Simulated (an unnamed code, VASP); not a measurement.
Two plane-wave programs on ScAl3N4

```
Sc Al N
1.0
    -3.20861    0.00000    0.00000
     0.00000    5.60377   -0.00223
     1.60431   -2.79986   -5.03871
Sc Al N
1 3 4
Direct
  0.00593 0.33633 0.01186
  0.49996 0.83640 0.99992
  0.75381 0.41695 0.50761
  0.24615 0.91703 0.49230
  0.80044 0.13100 0.60087
  0.30553 0.64252 0.61105
  0.56737 0.21320 0.13475
  0.05682 0.74256 0.11364
```

Alike in both runs: functional PBEsol; k mesh 8 × 6 × 8; occupations gaussian, width 0.02 eV; no spin polarisation.

The unnamed code relaxed the structure, and its values are those at the end. VASP's run is a single point on that final structure, the one shown.

|  | VASP | unnamed code |
| --- | --- | --- |
| version | VASP 6.6.1 | unnamed code |
| potentials or method | VASP PAW PBE potentials, release 64 (Sc_sv, Al, N) | scalar-relativistic, plane waves, PAW |
| plane-wave cutoff (eV) | 600 | 420 |
| valence electrons in the cell | 40 | 40 |

The unnamed code gave:

| Item | Value |
| --- | --- |
| gap on the k mesh at the Fermi level (eV) | 3.61 |
| least direct gap on the mesh (eV) | 3.73 |
| pressure (GPa) | 0.0 |
| rms of the force components (eV/Å) | 0.000 |

Q: What did VASP give for the same quantities?

A: gap on the k mesh at the Fermi level (eV): 3.63; least direct gap on the mesh (eV): 3.75; pressure (GPa): 0.1; rms of the force components (eV/Å): 0.019.

VASP's potentials were made for PBE, not for PBEsol, and the unnamed code warns of the same on its side.

Time and hardware:

|  | unnamed code | VASP |
| --- | --- | --- |
| wall time | 41 s | not given |
| run on | 4 threads | 1 core |
| processor | Intel Xeon Platinum 8488C (Sapphire Rapids) | virtual AMD Turin |
| launch command | `dft run input.yaml --threads 4 --pin off --max-ram 12288MiB --backend cpu --events-out ev --progress --plain --runs-dir out` | `mpirun -np 1 vasp_std > vasp.out` |

Each time is that of a single run on a host shared with other jobs, which can slow it. The unnamed code's time covers its whole relaxation, of 5 steps. The unnamed code was a development build.
